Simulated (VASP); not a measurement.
# Rb2Mn2As (P1) in VASP: single point with RPBE

Aim: the single point of Rb2Mn2As with RPBE.

Program: VASP 6.6.1. These are calculated values, not measurements. Logs are shortened: lines on timing, memory, paths and dates and some standing lists are left out, and cuts for length are marked.

## Step 1: The cell of the first run

The typed cell holds 5 atoms: a = 4.318 Å, b = 4.412 Å, c = 8.068 Å, α = 90.07°, β = 90.59°, γ = 90.45°.

## Step 2: Single point, RPBE

The input, POSCAR:

```
Rb2Mn2As
1.0
    4.3177130000     -0.0172020000     -0.0224440000
   -0.0172020000      4.4115950000     -0.0029280000
   -0.0411330000     -0.0053650000      8.0675910000
As Mn Rb
1 2 2
Direct
    0.5462980000      0.0361800000      0.8142980000
    0.9848680000      0.0131720000      0.9896670000
    0.4753870000      0.4693430000      0.0119890000
    0.0106630000      0.4873460000      0.6166000000
    0.5195900000      0.0140450000      0.3582450000
```

The input, INCAR.step1:

```
SYSTEM = Rb2Mn2As
PREC = Accurate
ENCUT = 400
EDIFF = 1E-6
ISMEAR = 0
SIGMA = 0.0149
LREAL = .FALSE.
LASPH = .TRUE.
NELM = 120
ALGO = Normal
ISIF = 2
LWAVE = .FALSE.
LCHARG = .TRUE.
LMAXMIX = 4
GGA = RP
NBANDS = 32
GGA_COMPAT = .FALSE.
NEDOS = 2001
LORBIT = 11
```

The input, KPOINTS.step1:

```
Automatic mesh
0
Gamma
  4 4 3
  0 0 0.5
```

The input, INCAR.step2:

```
SYSTEM = Rb2Mn2As
PREC = Accurate
ENCUT = 400
EDIFF = 1E-6
ISMEAR = -5
SIGMA = 0.0149
LREAL = .FALSE.
LASPH = .TRUE.
NELM = 120
ALGO = Normal
ISIF = 2
LWAVE = .FALSE.
LCHARG = .FALSE.
LMAXMIX = 4
GGA = RP
LORBIT = 10
NBANDS = 32
NEDOS = 2001
ICHARG = 11
GGA_COMPAT = .FALSE.
```

The input, KPOINTS.step2:

```
Automatic mesh
0
G
  6 6 5
  0 0 0
```

Potentials or basis: VASP PAW PBE potentials, release 64 (As, Mn_pv, Rb_sv).

Started as:

```console
$ cat potpaw_PBE.64/As/POTCAR potpaw_PBE.64/Mn_pv/POTCAR potpaw_PBE.64/Rb_sv/POTCAR > POTCAR
$ cp INCAR.step1 INCAR
$ cp KPOINTS.step1 KPOINTS
$ mpirun -np 1 vasp_std > vasp.out
$ cp INCAR.step2 INCAR
$ cp KPOINTS.step2 KPOINTS
$ mpirun -np 1 vasp_std > vasp.out
```

OUTCAR:

```text
SYSTEM = Rb2Mn2As
   PREC = Accurate
   ENCUT = 400
   EDIFF = 1E-6
   ISMEAR = -5
   LREAL = .FALSE.
   LASPH = .TRUE.
   NELM = 120
   ISIF = 2
   GGA = RP
   LORBIT = 10
   ICHARG = 11

 ion  position               nearest neighbor table
   1  0.546  0.036  0.814-   2 2.36   3 2.51   2 2.82   3 2.98   4 3.25   4 3.44   4 3.54   5 3.68
                             4 3.69
   2  0.985  0.013  0.990-   1 2.36   1 2.82   3 2.91   3 3.00   5 3.61   4 3.67   5 3.75   4 3.80

   3  0.475  0.469  0.012-   1 2.51   2 2.91   1 2.98   2 3.00   5 3.45   5 3.68   4 3.75   4 3.96

   4  0.011  0.487  0.617-   1 3.25   1 3.44   1 3.54   5 3.61   2 3.67   1 3.69   5 3.70   3 3.75
                             5 3.77   2 3.80   5 3.82   3 3.96
   5  0.520  0.014  0.358-   3 3.45   2 3.61   4 3.61   1 3.68   3 3.68   4 3.70   2 3.75   4 3.77
                             4 3.82

  LATTYP: Found a triclinic cell.
 ALAT       =     4.3178055992
 B/A-ratio  =     2.1282982399
 C/A-ratio  =     1.0217295355
 COS(alpha) =     0.0025532982
 COS(beta)  =     0.0078796429
 COS(gamma) =     0.4788959559

  Lattice vectors:

 A1 = (  -4.3177130000,   0.0172020000,   0.0224440000)
 A2 = (  -4.3588460000,   0.0118370000,   8.0900350000)
 A3 = (  -0.0172020000,   4.4115950000,  -0.0029280000)

Analysis of symmetry for initial positions (statically):
=====================================================================
 Subroutine PRICEL returns:
 Original cell was already a primitive cell.

 Routine SETGRP: Setting up the symmetry group for a
 triclinic supercell.

 Subroutine GETGRP returns: Found  1 space group operations
 (whereof  1 operations were pure point group operations)
 out of a pool of  2 trial point group operations.

The static configuration has the point symmetry C_1 .

Analysis of symmetry for dynamics (positions and initial velocities):
=====================================================================
 Subroutine PRICEL returns:
 Original cell was already a primitive cell.

 Routine SETGRP: Setting up the symmetry group for a
 triclinic supercell.

 Subroutine GETGRP returns: Found  1 space group operations
 (whereof  1 operations were pure point group operations)
 out of a pool of  2 trial point group operations.

The dynamic configuration has the point symmetry C_1 .

 Subroutine INISYM returns: Found  1 space group operations
 (whereof  1 operations are pure point group operations),
 and found     1 'primitive' translations

----------------------------------------------------------------------------------------

                                     Primitive cell

  volume of cell :     153.6650

  direct lattice vectors                    reciprocal lattice vectors
     4.317713000 -0.017202000 -0.022444000     0.231613835  0.000903909  0.001181495
    -0.017202000  4.411595000 -0.002928000     0.000903909  0.226679014  0.000155352
    -0.041133000 -0.005365000  8.067591000     0.000644677  0.000084784  0.123956082

  length of vectors
     4.317805599  4.411629509  8.067697642     0.231618612  0.226680869  0.123957788

  position of ions in fractional coordinates (direct lattice)
     0.546298000  0.036180000  0.814298000
     0.984868000  0.013172000  0.989667000
     0.475387000  0.469343000  0.011989000
     0.010663000  0.487346000  0.616600000
     0.519590000  0.014045000  0.358245000

  ion indices of the primitive-cell ions
   primitive index   ion index
                 1           1
                 2           2
                 3           3
                 4           4
                 5           5

----------------------------------------------------------------------------------------

 KPOINTS: Automatic mesh

Automatic generation of k-mesh.
 Grid dimensions read from file:
 generate k-points for:    6    6    5

 Generating k-lattice:

  Cartesian coordinates                     Fractional coordinates (reciprocal lattice)
     0.038602306  0.000150652  0.000196916     0.166666667  0.000000000 -0.000000000
     0.000150651  0.037779836  0.000025892     0.000000000  0.166666667 -0.000000000
     0.000128935  0.000016957  0.024791216     0.000000000 -0.000000000  0.200000000

  Length of vectors
     0.038603102  0.037780145  0.024791558

  Shift w.r.t. Gamma in fractional coordinates (k-lattice)
     0.000000000  0.000000000  0.000000000

 TETIRR: Found    540 inequivalent tetrahedra from     1080

 Subroutine IBZKPT returns following result:
 ===========================================

 Found     92 irreducible k-points:

 Following reciprocal coordinates:
            Coordinates               Weight
  0.000000  0.000000  0.000000      1.000000
  0.166667 -0.000000  0.000000      2.000000
  0.333333 -0.000000  0.000000      2.000000
  0.500000 -0.000000  0.000000      1.000000
 -0.000000  0.166667  0.000000      2.000000
  0.166667  0.166667 -0.000000      2.000000
[... 16 lines left out ...]
  0.333333 -0.000000  0.200000      2.000000
  0.500000 -0.000000  0.200000      2.000000
 [... further k-points ...]
   k-points           NKPTS =     92   k-points in BZ     NKDIM =     92   number of bands    NBANDS=     32
   number of dos      NEDOS =   2001   number of ions     NIONS =      5
   total plane-waves  NPLWV =  45360
   dimension x,y,z NGX =    28 NGY =   30 NGZ =   54
   dimension x,y,z NGXF=    56 NGYF=   60 NGZF=  108
   ions per type =               1   2   2
   NGX,Y,Z   is equivalent  to a cutoff of  10.78, 11.31, 11.13 a.u.
   NGXF,Y,Z  is equivalent  to a cutoff of  21.56, 22.61, 22.25 a.u.
 SYSTEM =  Rb2Mn2As
   PREC   = accura    normal or accurate (medium, high low for compatibility)
   ISTART =      0    job   : 0-new  1-cont  2-samecut
   ICHARG =     11    charge: 1-file 2-atom 10-const
   ISPIN  =      1    spin polarized calculation?
   LNONCOLLINEAR =      F non collinear calculations
   LSORBIT =      F    spin-orbit coupling
   LASPH  =      T    aspherical Exc in radial PAW
   ENCUT  =  400.0 eV  29.40 Ry    5.42 a.u.   7.04  7.19 13.16*2*pi/ulx,y,z
   NELM   =    120;   NELMIN=  2; NELMDL=  0     # of ELM steps
   EDIFF  = 0.1E-05   stopping-criterion for ELM
   LREAL  =      F    real-space projection
   EDIFFG = 0.1E-04   stopping-criterion for IOM
   NSW    =      0    number of steps for IOM
   IBRION =     -1    ionic relax: 0-MD 1-quasi-New 2-CG
   NFREE  =      0    steps in history (QN), initial steepest desc. (CG)
   ISIF   =      2    stress and relaxation
   ISYM   =      2    0-nonsym 1-usesym 2-fastsym
   POTIM  = 0.5000    time-step for ionic-motion
   TEBEG  =    0.0;   TEEND  =   0.0 temperature during run
   PSTRESS=    0.0 pullay stress
   NELECT =      49.0000    total number of electrons
   NUPDOWN=      -1.0000    fix difference up-down
   EMIN   =  10.00;   EMAX   =-10.00  energy-range for DOS
   EFERMI =   0.00;   METHOD = LEGACY
   ISMEAR =    -5;   SIGMA  =   0.01  broadening in eV -4-tet -1-fermi 0-gaus
   EFERMI_NEDOS =   21; number of points for ismear=-14 and -15
   IALGO  =     38    algorithm
   IMIX   =      4    mixing-type and parameters
     AMIX     =   0.40;   BMIX     =  1.00
     AMIX_MAG =   1.60;   BMIX_MAG =  1.00
  volume/ion in A,a.u.               =      30.73       207.40
  Fermi-wavevector in a.u.,A,eV,Ry     =   1.118447  2.113558 17.019838  1.250923
  Thomas-Fermi vector in A             =   2.255078
   LORBIT       =     10    0 simple, 1 ext, 2 COOP (PROOUT), +10 PAW based schemes
   GGA     = RP    functional components
   LHFCALC =     F    Hartree Fock is set to
   AEXX    =    0.0000 exact exchange contribution
   IVDW    =     0    specifies the selected vdW correction
   LEPSILON=     F    determine dielectric tensor
   LRPA    =     F    only Hartree local field effects (RPA)
 non-spin polarized calculation
 Fermi weights with tetrahedron method with Bloechl corrections
  energy-cutoff  :      400.00
  volume of cell :      153.66
 maximum number of plane-waves:      2816

 number of electron      48.9999997 magnetization

 Free energy of the ion-electron system (eV)
  ---------------------------------------------------
  ext. energy  EPLUGINS =         0.00000000
  ---------------------------------------------------
  free energy    TOTEN  =       -17.46787596 eV

  energy without entropy =      -17.46787596  energy(sigma->0) =      -17.46787596

 E-fermi :   2.9195     XC(G=0):  -8.3599

 val. band max:        2.9611407077   @ k =  -0.0000  -0.0000   0.4000
 cond. band min:       2.9204635363   @ k =  -0.0000  -0.3333   0.2000
 fundamental gap:     -0.0406771714
 Fermi energy:         2.9195488082

 k-point     1 :       0.0000    0.0000    0.0000
  band No.  band energies     occupation
      1     -44.8444      2.00000
      2     -44.8248      2.00000
      3     -44.7950      2.00000
      4     -44.7732      2.00000
      5     -44.6136      2.00000
      6     -44.5784      2.00000
[... 24 lines left out ...]
     31       4.6797      0.00000
     32       5.6122      0.00000

 k-point     2 :       0.1667   -0.0000    0.0000
  band No.  band energies     occupation
      1     -44.8432      2.00000
      2     -44.8236      2.00000
      3     -44.7975      2.00000
      4     -44.7740      2.00000
      5     -44.6135      2.00000
      6     -44.5784      2.00000
[... 24 lines left out ...]
     31       4.8235      0.00000
     32       5.4141      0.00000
[... 733 lines left out ...]
     31       4.9698      0.00000
     32       5.4957      0.00000

 k-point    24 :       0.5000   -0.0000    0.2000
  band No.  band energies     occupation
      1     -44.8392      2.00000
      2     -44.8179      2.00000
      3     -44.8061      2.00000
      4     -44.7766      2.00000
      5     -44.6133      2.00000
      6     -44.5788      2.00000
[... 24 lines left out ...]
     31       4.9000      0.00000
     32       5.8064      0.00000

 [... further k-points ...]

------------------------ aborting loop because EDIFF is reached ----------------------------------------

  FORCE on cell =-STRESS in cart. coord.  units (eV):
  Direction    XX          YY          ZZ          XY          YZ          ZX
  --------------------------------------------------------------------------------------
  -------------------------------------------------------------------------------------
  Total       -6.1684222     -5.6701409     -1.2015566     -0.2369113     -0.8899101      0.5383627
  in kB      -64.3146414    -59.1193453    -12.5279495     -2.4701401     -9.2785877      5.6132023
  external PRESSURE =     -45.3206454 kB  Pullay stress =       0.0000000 kB

 VOLUME and BASIS-vectors are now :
 -----------------------------------------------------------------------------
  energy-cutoff  :      400.00
  volume of cell :      153.66
      direct lattice vectors                 reciprocal lattice vectors
     4.317713000 -0.017202000 -0.022444000     0.231613835  0.000903909  0.001181495
    -0.017202000  4.411595000 -0.002928000     0.000903909  0.226679014  0.000155352
    -0.041133000 -0.005365000  8.067591000     0.000644677  0.000084784  0.123956082

 POSITION                                       TOTAL-FORCE (eV/Angst)
 -----------------------------------------------------------------------------------
      2.32464      0.14585      6.55706        -0.766705     -0.355627      1.411789
      4.21144      0.03586      7.96209         0.774156      0.661256     -0.257755
      2.04402      2.06231      0.08468        -0.157282     -0.519951     -1.094728
      0.01229      2.14648      4.97281         0.200640      0.352555      0.601169
      2.22846      0.05110      2.87847        -0.050809     -0.138233     -0.660475
 -----------------------------------------------------------------------------------
    total drift:                                0.017006     -0.055012      0.004976

  FREE ENERGIE OF THE ION-ELECTRON SYSTEM (eV)
  ---------------------------------------------------
  free  energy   TOTEN  =       -17.4678759621 eV

  energy  without entropy=      -17.4678759621  energy(sigma->0) =      -17.46787596

 total charge

# of ion       s       p       d       tot
------------------------------------------
    1        1.214   1.496   0.037   2.748
    2        0.270   6.123   5.131  11.524
    3        0.252   6.097   5.003  11.353
    4        1.956   5.328   0.052   7.336
    5        1.973   5.311   0.040   7.324
--------------------------------------------------
tot          5.667  24.356  10.262  40.284
```

Wall time 4 min (1 thread of Intel Xeon 8481C, shared host); peak memory 0.4 GiB.

What came out:

* Valence electrons inside the program's atomic spheres: As 2.75; Mn 11.52, 11.35; Rb 7.34, 7.32

Levels at points of the mesh, in eV from the Fermi level:
| k point | band 22 | band 23 | band 24 | band 25 | band 26 | band 27 |
| --- | --- | --- | --- | --- | --- | --- |
| (0.00, 0.00, 0.00) | -0.31 | -0.12 | 0.05 | 0.13 | 0.32 | 0.65 |
| (0.50, 0.00, 0.00) | -0.56 | -0.39 | -0.28 | -0.18 | -0.10 | 0.15 |
| (0.00, 0.50, 0.00) | -0.42 | -0.37 | -0.22 | -0.13 | -0.06 | 0.09 |
| (0.50, 0.50, 0.00) | -0.54 | -0.23 | -0.07 | -0.05 | 0.13 | 0.28 |

Caveat: the k points lie up to 0.36 Å⁻¹ apart; the PAW data sets were made with another functional, which shifts forces and pressure a little; the run has no spin polarisation. Spin polarisation is off, so any magnetic state and its effect on volume and gap are missing.
